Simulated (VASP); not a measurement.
Here is a VASP 6.6.1 calculation.

INCAR

```
ALGO = Fast
EDIFF = 1E-6
ENCUT = 520
GGA = PE
ISIF = 2
ISMEAR = 0
LASPH = T
LCHARG = T
LELF = T
LREAL = F
LVHAR = T
LWAVE = F
NBANDS = 56
NELM = 100
PREC = Accurate
SIGMA = 0.2
```

File KPOINTS:

```
k-points
0
Gamma
  6 4 2
```

The input POSCAR:

```
AlGa2Sb3
1.0
    2.2025871884     -3.8157209015     -0.0001230695
   -6.5939108769     -3.8080799120     -0.0044654541
   -0.0053634639     -0.0033379459    -10.7575761613
Al Ga Sb
2 4 6
Direct
    0.4998351387      0.8333986180      0.5836426661
    0.9997927305      0.3332647084      0.5835528349
   -0.0000498708     -0.0001677054      0.2496753623
    0.5000292448      0.4999364575      0.2498187380
    0.9999793834      0.6665145079      0.9169655408
    0.5003748444      0.1666482514      0.9170991153
    0.0003406480     -0.0000042625      0.0000063678
    0.5000350206      0.5001095106      0.0000963866
    0.4999537120      0.8334101886      0.3330395325
    1.0000107264      0.3333060600      0.3329795217
    0.9998434615      0.6667507279      0.6664952709
    0.4998549607      0.1668329375      0.6666286632
```

Potentials or basis: VASP PAW PBE potentials, release 64 (Al, Ga_d, Sb).

The run is started by

```sh
$ cat potpaw_PBE.64/Al/POTCAR potpaw_PBE.64/Ga_d/POTCAR potpaw_PBE.64/Sb/POTCAR > POTCAR
$ mpirun -np 1 vasp_std > vasp.out
```

Q: What does it give for the pressure?

A: 0.1 GPa.

Q: Predict the band gap on the k mesh.

A: 0.05 eV.

Forces on the atoms (eV/Å):
```
Al   0.002  0.002 -0.002
Al   0.002  0.000 -0.004
Ga   0.000  0.001  0.005
Ga   0.001  0.002  0.008
Ga   0.000 -0.001 -0.010
Ga   0.000  0.003 -0.009
Sb  -0.001 -0.001  0.004
Sb   0.000  0.000  0.003
Sb  -0.001 -0.001  0.008
Sb  -0.001 -0.002  0.009
Sb  -0.001 -0.002 -0.008
Sb  -0.001 -0.001 -0.006
```

Caveat: the smearing spreads over this small gap; semilocal functionals underestimate gaps, and a narrow one can read as zero; spin-orbit coupling is left out, which moves the levels of the heavy elements. A k mesh can miss the band edges.

The PBE single point behind this (12 atoms in its input) took 12 min of wall time on one MPI rank of virtual AMD Turin. The host was shared with other jobs, which can slow a run.
